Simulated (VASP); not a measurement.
# GaN (F-43m) in VASP: single point with LDA

Aim: the single point of GaN with LDA.

Program: VASP 6.6.1. These are calculated values, not measurements. Logs are shortened: lines on timing, memory, paths and dates and some standing lists are left out, and cuts for length are marked.

### Step 1. The cell of the first run

The structure is cubic, space group F-43m (No. 216). The conventional cell has a = 4.266 Å, b = 4.266 Å, c = 4.266 Å, α = 90.00°, β = 90.00°, γ = 90.00°. Within 2.5 Å of Ga (site symmetry -43m) lie 4 N at 1.85 Å. Within 2.5 Å of N (site symmetry -43m) lie 4 Ga at 1.85 Å.

### Step 2. Single point, LDA

INCAR reads:

```
PREC     = Accurate       # precision mode
ENCUT    = 600            # plane-wave cutoff, eV
EDIFF    = 1E-6           # SCF threshold, eV
ISMEAR   = 0              # smearing method
SIGMA    = 0.01           # smearing width, eV
LREAL    = F              # projectors in reciprocal space
LASPH    = T              # aspherical terms in the spheres
NELM     = 120            # most SCF steps
ALGO     = Normal         # electronic algorithm
ISIF     = 2              # what is computed and relaxed
LWAVE    = F              # write WAVECAR
LCHARG   = T              # write CHGCAR
GGA      = CA             # functional
LELF     = T              # ELF
LVHAR    = T            
NBANDS   = 16             # bands
GGA_COMPAT= F
```

KPOINTS reads:

```
regular mesh
0
Gamma
  12 12 12
```

POSCAR reads:

```
GaN
1.0
    0.0000000000      2.1328909537      2.1328909537
    2.1328909537      0.0000000000      2.1328909537
    2.1328909537      2.1328909537      0.0000000000
Ga N
1 1
Direct
    0.0000000000      0.0000000000      0.0000000000
    0.7500000000      0.7500000000      0.7500000000
```

Potentials or basis: VASP PAW LDA potentials, release 64 (Ga_d, N).

Run with:

```console
> cat potpaw_LDA.64/Ga_d/POTCAR potpaw_LDA.64/N/POTCAR > POTCAR
> mpirun -np 1 vasp_std > vasp.out
```

OUTCAR:

```text
PREC = Accurate
   ENCUT = 600
   EDIFF = 1E-6
   ISMEAR = 0
   LREAL = F
   LASPH = T
   NELM = 120
   ISIF = 2
   GGA = CA

 ion  position               nearest neighbor table
   1  0.000  0.000  0.000-   2 1.85   2 1.85   2 1.85   2 1.85
   2  0.750  0.750  0.750-   1 1.85   1 1.85   1 1.85   1 1.85

  LATTYP: Found a face centered cubic cell.
 ALAT       =     4.2657819074

  Lattice vectors:

 A1 = (   0.0000000000,   2.1328909537,   2.1328909537)
 A2 = (   2.1328909537,   0.0000000000,   2.1328909537)
 A3 = (   2.1328909537,   2.1328909537,   0.0000000000)

Analysis of symmetry for initial positions (statically):
=====================================================================
 Subroutine PRICEL returns:
 Original cell was already a primitive cell.

 Routine SETGRP: Setting up the symmetry group for a
 face centered cubic supercell.

 Subroutine GETGRP returns: Found 24 space group operations
 (whereof 24 operations were pure point group operations)
 out of a pool of 48 trial point group operations.

The static configuration has the point symmetry T_d .

Analysis of symmetry for dynamics (positions and initial velocities):
=====================================================================
 Subroutine PRICEL returns:
 Original cell was already a primitive cell.

 Routine SETGRP: Setting up the symmetry group for a
 face centered cubic supercell.

 Subroutine GETGRP returns: Found 24 space group operations
 (whereof 24 operations were pure point group operations)
 out of a pool of 48 trial point group operations.

The dynamic configuration has the point symmetry T_d .

 Subroutine INISYM returns: Found 24 space group operations
 (whereof 24 operations are pure point group operations),
 and found     1 'primitive' translations

----------------------------------------------------------------------------------------

                                     Primitive cell

  volume of cell :      19.4060

  direct lattice vectors                    reciprocal lattice vectors
     0.000000000  2.132890954  2.132890954    -0.234423611  0.234423611  0.234423611
     2.132890954  0.000000000  2.132890954     0.234423611 -0.234423611  0.234423611
     2.132890954  2.132890954  0.000000000     0.234423611  0.234423611 -0.234423611

  length of vectors
     3.016363314  3.016363314  3.016363314     0.406033605  0.406033605  0.406033605

  position of ions in fractional coordinates (direct lattice)
     0.000000000  0.000000000  0.000000000
     0.750000000  0.750000000  0.750000000

  ion indices of the primitive-cell ions
   primitive index   ion index
                 1           1
                 2           2

----------------------------------------------------------------------------------------

 KPOINTS: regular mesh

Automatic generation of k-mesh.
 Grid dimensions read from file:
 generate k-points for:   12   12   12

 Generating k-lattice:

  Cartesian coordinates                     Fractional coordinates (reciprocal lattice)
    -0.019535301  0.019535301  0.019535301     0.083333333  0.000000000  0.000000000
     0.019535301 -0.019535301  0.019535301     0.000000000  0.083333333  0.000000000
     0.019535301  0.019535301 -0.019535301     0.000000000  0.000000000  0.083333333

  Length of vectors
     0.033836134  0.033836134  0.033836134

  Shift w.r.t. Gamma in fractional coordinates (k-lattice)
     0.000000000  0.000000000  0.000000000

 Subroutine IBZKPT returns following result:
 ===========================================

 Found     72 irreducible k-points:

 Following reciprocal coordinates:
            Coordinates               Weight
  0.000000  0.000000  0.000000      1.000000
  0.083333  0.000000  0.000000      8.000000
  0.166667  0.000000  0.000000      8.000000
  0.250000  0.000000  0.000000      8.000000
  0.333333  0.000000  0.000000      8.000000
  0.416667  0.000000  0.000000      8.000000
[... 16 lines left out ...]
  0.500000  0.166667  0.000000     24.000000
 -0.416667  0.166667  0.000000     24.000000
 [... further k-points ...]
   k-points           NKPTS =     72   k-points in BZ     NKDIM =     72   number of bands    NBANDS=     16
   number of dos      NEDOS =    301   number of ions     NIONS =      2
   total plane-waves  NPLWV =  13824
   dimension x,y,z NGX =    24 NGY =   24 NGZ =   24
   dimension x,y,z NGXF=    48 NGYF=   48 NGZF=   48
   ions per type =               1   1
   NGX,Y,Z   is equivalent  to a cutoff of  13.23, 13.23, 13.23 a.u.
   NGXF,Y,Z  is equivalent  to a cutoff of  26.46, 26.46, 26.46 a.u.
 SYSTEM =  unknown system
   PREC   = accura    normal or accurate (medium, high low for compatibility)
   ISTART =      0    job   : 0-new  1-cont  2-samecut
   ICHARG =      2    charge: 1-file 2-atom 10-const
   ISPIN  =      1    spin polarized calculation?
   LNONCOLLINEAR =      F non collinear calculations
   LSORBIT =      F    spin-orbit coupling
   LASPH  =      T    aspherical Exc in radial PAW
   ENCUT  =  600.0 eV  44.10 Ry    6.64 a.u.   6.02  6.02  6.02*2*pi/ulx,y,z
   NELM   =    120;   NELMIN=  2; NELMDL= -5     # of ELM steps
   EDIFF  = 0.1E-05   stopping-criterion for ELM
   LREAL  =      F    real-space projection
   EDIFFG = 0.1E-04   stopping-criterion for IOM
   NSW    =      0    number of steps for IOM
   IBRION =     -1    ionic relax: 0-MD 1-quasi-New 2-CG
   NFREE  =      0    steps in history (QN), initial steepest desc. (CG)
   ISIF   =      2    stress and relaxation
   ISYM   =      2    0-nonsym 1-usesym 2-fastsym
   POTIM  = 0.5000    time-step for ionic-motion
   TEBEG  =    0.0;   TEEND  =   0.0 temperature during run
   PSTRESS=    0.0 pullay stress
   NELECT =      18.0000    total number of electrons
   NUPDOWN=      -1.0000    fix difference up-down
   EMIN   =  10.00;   EMAX   =-10.00  energy-range for DOS
   EFERMI =   0.00;   METHOD = LEGACY
   ISMEAR =     0;   SIGMA  =   0.01  broadening in eV -4-tet -1-fermi 0-gaus
   EFERMI_NEDOS =   21; number of points for ismear=-14 and -15
   IALGO  =     38    algorithm
   IMIX   =      4    mixing-type and parameters
     AMIX     =   0.40;   BMIX     =  1.00
     AMIX_MAG =   1.60;   BMIX_MAG =  1.00
  volume/ion in A,a.u.               =       9.70        65.48
  Fermi-wavevector in a.u.,A,eV,Ry     =   1.596567  3.017073 34.681585  2.549025
  Thomas-Fermi vector in A             =   2.694309
   LORBIT       =      0    0 simple, 1 ext, 2 COOP (PROOUT), +10 PAW based schemes
   GGA     = CA    functional components
   LHFCALC =     F    Hartree Fock is set to
   AEXX    =    0.0000 exact exchange contribution
   IVDW    =     0    specifies the selected vdW correction
   LEPSILON=     F    determine dielectric tensor
   LRPA    =     F    only Hartree local field effects (RPA)
 non-spin polarized calculation
 Gauss-broadening in eV      SIGMA  =   0.01
  energy-cutoff  :      600.00
  volume of cell :       19.41
 maximum number of plane-waves:       661
   NGX = 13   NGY = 13   NGZ = 13

 number of electron      18.0000006 magnetization

 Free energy of the ion-electron system (eV)
  ---------------------------------------------------
  ext. energy  EPLUGINS =         0.00000000
  ---------------------------------------------------
  free energy    TOTEN  =       -13.65552017 eV

  energy without entropy =      -13.65552017  energy(sigma->0) =      -13.65552017

 E-fermi :   7.0831     XC(G=0): -13.0264

 val. band max:        7.0317678898   @ k =   0.0000   0.0000   0.0000
 cond. band min:       9.8448860054   @ k =   0.0000   0.0000   0.0000
 fundamental gap:      2.8131181156
 Fermi energy:         7.0831018388

 k-point     1 :       0.0000    0.0000    0.0000
  band No.  band energies     occupation
      1     -10.3505      2.00000
      2      -6.8105      2.00000
      3      -6.8105      2.00000
      4      -6.8105      2.00000
      5      -6.2861      2.00000
      6      -6.2861      2.00000
[... 8 lines left out ...]
     15      26.9750      0.00000
     16      26.9750      0.00000

 k-point     2 :       0.0833    0.0000    0.0000
  band No.  band energies     occupation
      1     -10.2458      2.00000
      2      -6.7952      2.00000
      3      -6.7952      2.00000
      4      -6.7919      2.00000
      5      -6.2880      2.00000
      6      -6.2880      2.00000
[... 8 lines left out ...]
     15      25.8532      0.00000
     16      25.8608      0.00000

 k-point     3 :       0.1667    0.0000    0.0000
  band No.  band energies     occupation
      1      -9.9570      2.00000
      2      -6.7567      2.00000
      3      -6.7567      2.00000
      4      -6.7102      2.00000
      5      -6.2897      2.00000
      6      -6.2897      2.00000
[... 8 lines left out ...]
     15      24.9080      0.00000
     16      24.9080      0.00000

 k-point     4 :       0.2500    0.0000    0.0000
  band No.  band energies     occupation
      1      -9.5670      2.00000
      2      -6.7137      2.00000
      3      -6.7137      2.00000
      4      -6.4856      2.00000
      5      -6.2806      2.00000
      6      -6.2806      2.00000
[... 8 lines left out ...]
     15      24.9503      0.00000
     16      24.9503      0.00000

 k-point     5 :       0.3333    0.0000    0.0000
  band No.  band energies     occupation
      1      -9.2112      2.00000
      2      -6.6850      2.00000
      3      -6.6850      2.00000
      4      -6.2553      2.00000
      5      -6.2553      2.00000
      6      -6.0137      2.00000
[... 8 lines left out ...]
     15      25.9986      0.00000
     16      25.9986      0.00000

 k-point     6 :       0.4167    0.0000    0.0000
  band No.  band energies     occupation
      1      -8.9950      2.00000
      2      -6.6738      2.00000
      3      -6.6738      2.00000
      4      -6.2257      2.00000
      5      -6.2257      2.00000
      6      -5.3224      2.00000
[... 8 lines left out ...]
     15      27.5715      0.00000
     16      27.5715      0.00000
[... 267 lines left out ...]
 k-point    21 :       0.3333    0.1667    0.0000
  band No.  band energies     occupation
      1      -9.2107      2.00000
      2      -6.6772      2.00000
      3      -6.6066      2.00000
      4      -6.4874      2.00000
      5      -6.2229      2.00000
      6      -6.0612      2.00000
[... 8 lines left out ...]
     15      28.0520      0.00000
     16      28.5876      0.00000

 k-point    22 :       0.4167    0.1667    0.0000
  band No.  band energies     occupation
      1      -8.9625      2.00000
      2      -6.6647      2.00000
      3      -6.5856      2.00000
      4      -6.4046      2.00000
      5      -6.2065      2.00000
      6      -5.5060      2.00000
[... 8 lines left out ...]
     15      27.8684      0.00000
     16      29.3331      0.00000

 k-point    23 :       0.5000    0.1667    0.0000
  band No.  band energies     occupation
      1      -8.8382      2.00000
      2      -6.6659      2.00000
      3      -6.5821      2.00000
      4      -6.3382      2.00000
      5      -6.2084      2.00000
      6      -4.8421      2.00000
[... 8 lines left out ...]
     15      28.0294      0.00000
     16      29.2761      0.00000

 k-point    24 :      -0.4167    0.1667    0.0000
  band No.  band energies     occupation
      1      -8.8246      2.00000
      2      -6.6670      2.00000
      3      -6.5881      2.00000
      4      -6.2987      2.00000
      5      -6.2373      2.00000
      6      -4.6898      2.00000
[... 8 lines left out ...]
     15      27.4449      0.00000
     16      28.3000      0.00000

 [... further k-points ...]
[... 5 lines left out ...]
  --------------------------------------------------------------------------------------
  -------------------------------------------------------------------------------------
  Total        4.4204909      4.4204909      4.4204909      0.0000000     -0.0000000      0.0000000
  in kB      364.9598866    364.9598866    364.9598866      0.0000000     -0.0000000      0.0000000
  external PRESSURE =     364.9598866 kB  Pullay stress =       0.0000000 kB

 VOLUME and BASIS-vectors are now :
 -----------------------------------------------------------------------------
  energy-cutoff  :      600.00
  volume of cell :       19.41
      direct lattice vectors                 reciprocal lattice vectors
     0.000000000  2.132890954  2.132890954    -0.234423611  0.234423611  0.234423611
     2.132890954  0.000000000  2.132890954     0.234423611 -0.234423611  0.234423611
     2.132890954  2.132890954  0.000000000     0.234423611  0.234423611 -0.234423611

 POSITION                                       TOTAL-FORCE (eV/Angst)
 -----------------------------------------------------------------------------------
      0.00000      0.00000      0.00000         0.000000      0.000000      0.000000
      3.19934      3.19934      3.19934        -0.000000     -0.000000     -0.000000
 -----------------------------------------------------------------------------------
    total drift:                               -0.000003     -0.000003     -0.000003

  FREE ENERGIE OF THE ION-ELECTRON SYSTEM (eV)
  ---------------------------------------------------
  free  energy   TOTEN  =       -13.6555201686 eV

  energy  without entropy=      -13.6555201686  energy(sigma->0) =      -13.65552017
```

Run time: 21 s. Hardware: 1 thread of Intel Xeon 8481C, shared host; peak memory 0.14 GiB.

Results:

```
Free energy            : -13.6555 eV
Pressure               : 36.5 GPa
Band gap on the k mesh : 2.81 eV
```

Caveat: the cell stands under pressure.
